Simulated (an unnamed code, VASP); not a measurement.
**One calculation of TiO2, two programs**

```xyz
24
Lattice="5.1450 0.0000 0.0000 0.0000 9.1850 0.0000 0.0000 0.0000 5.4470" Properties=species:S:1:pos:R:3 pbc="T T T"
Ti    0.7132    1.1847    4.9326
Ti    3.2857    3.4078    0.5144
Ti    4.4318    5.7772    3.2379
Ti    1.8593    8.0003    2.2091
Ti    4.4318    8.0003    0.5144
Ti    1.8593    5.7772    4.9326
Ti    0.7132    3.4078    2.2091
Ti    3.2857    1.1847    3.2379
O     2.3904    2.1116    4.8546
O     4.9629    2.4809    0.5924
O     2.7546    6.7041    3.3159
O     0.1821    7.0734    2.1311
O     2.7546    7.0734    0.5924
O     0.1821    6.7041    4.8546
O     2.3904    2.4809    2.1311
O     4.9629    2.1116    3.3159
O     4.1986    0.0897    4.6334
O     1.6261    4.5028    0.8136
O     0.9464    4.6822    3.5371
O     3.5189    9.0953    1.9099
O     0.9464    9.0953    0.8136
O     3.5189    4.6822    4.6334
O     4.1986    4.5028    1.9099
O     1.6261    0.0897    3.5371
```

Alike in both runs: functional PBE; k mesh 5 × 3 × 4; occupations fermi-dirac, width 0.01 eV; no spin polarisation.

The unnamed code relaxed the structure, and its values are those at the end. VASP's run is a single point on that final structure, the one shown.

|  | VASP | unnamed code |
| --- | --- | --- |
| version | VASP 6.6.1 | unnamed code |
| potentials or method | VASP PAW PBE potentials, release 64 (Ti_sv, O) | plane-wave PAW, scalar-relativistic |
| plane-wave cutoff (eV) | 520 | 420 |
| valence electrons in the cell | 192 | 192 |

```csv
,VASP,unnamed code,unnamed code less VASP
gap on the k mesh at the Fermi level (eV),2.36,2.38,+0.022
pressure (GPa),5.4,4.8,-0.65
rms of the force components (eV/Å),0.026,0.009,-0.0169
```

The unnamed code's warnings: stress scf threshold loose.

Time and hardware:

- unnamed code: 53 s of wall time on 4 threads of an Arm Neoverse V2, started by `dft run input.yaml --threads 4 --pin off --max-ram 8192MiB --backend cpu --events-out ev --progress --plain --runs-dir out`.

Each run was timed once on a shared host, so it is rough. The unnamed code's time covers its whole relaxation, of 6 steps. The unnamed code was a development build. These times show the scale of the cost.
